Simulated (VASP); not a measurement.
Wanted: the native input for a VASP 6.6.1 run.

| Item | Value |
| --- | --- |
| Task | single point |
| Functional | PBE |
| Potentials or basis | VASP PAW PBE potentials, release 64 (C, As) |
| Cutoff | 600 eV |
| k mesh | 10 × 10 × 6 |
| Occupations | fermi-dirac, width 0.0164 eV |
| Spin | no spin polarisation |
| Dipole correction | no |
| Further INCAR settings | ALGO = Normal; EDIFF = 1e-06; NBANDS = 22 |

The structure of AsC2 lies in POSCAR:

```
AsC2
1.0
    3.3149240000      0.0000000000      0.0000000000
    0.0000000000      3.3149240000      0.0000000000
    0.0000000000      0.0000000000      5.8538770000
C As
4 2
Direct
    0.0000000000      0.0000000000      0.0000000000
    0.5000000000      0.5000000000      0.0000000000
    0.5000000000      0.0000000000      0.6750000000
    0.0000000000      0.5000000000      0.3250000000
    0.5000000000      0.0000000000      0.2750000000
    0.0000000000      0.5000000000      0.7250000000
```

One way to write it, as run:

INCAR

```
SYSTEM = AsC2
PREC = Accurate ; ENCUT = 600
EDIFF = 1E-6 ; ISMEAR = -1
SIGMA = 0.0164 ; LREAL = .False.
LASPH = .True. ; NELM = 120
ALGO = Normal ; ISIF = 2
LWAVE = .False. ; LCHARG = .False.
GGA = PE ; NBANDS = 22
GGA_COMPAT = .False.
```

KPOINTS

```
Automatic mesh
0
Gamma
  10 10 6
  0 0 0
```

Potentials or basis: VASP PAW PBE potentials, release 64 (C, As).

Run with:

```bash
$ cat potpaw_PBE.64/C/POTCAR potpaw_PBE.64/As/POTCAR > POTCAR
$ mpirun -np 1 vasp_std > vasp.out
```

Results of the run:

- Pressure: -2.4 GPa
- Largest force: 0.901 eV/Å
- Band gap on the k mesh: zero (bands 13 and 14 overlap by 3.48 eV)

Caveat: the stress differs along the axes, from -6 to 5 GPa.

Run time: 89 s on 1 thread of Intel(R) Xeon(R) Processor (Emerald Rapids) (shared host), peak memory 0.27 GiB.
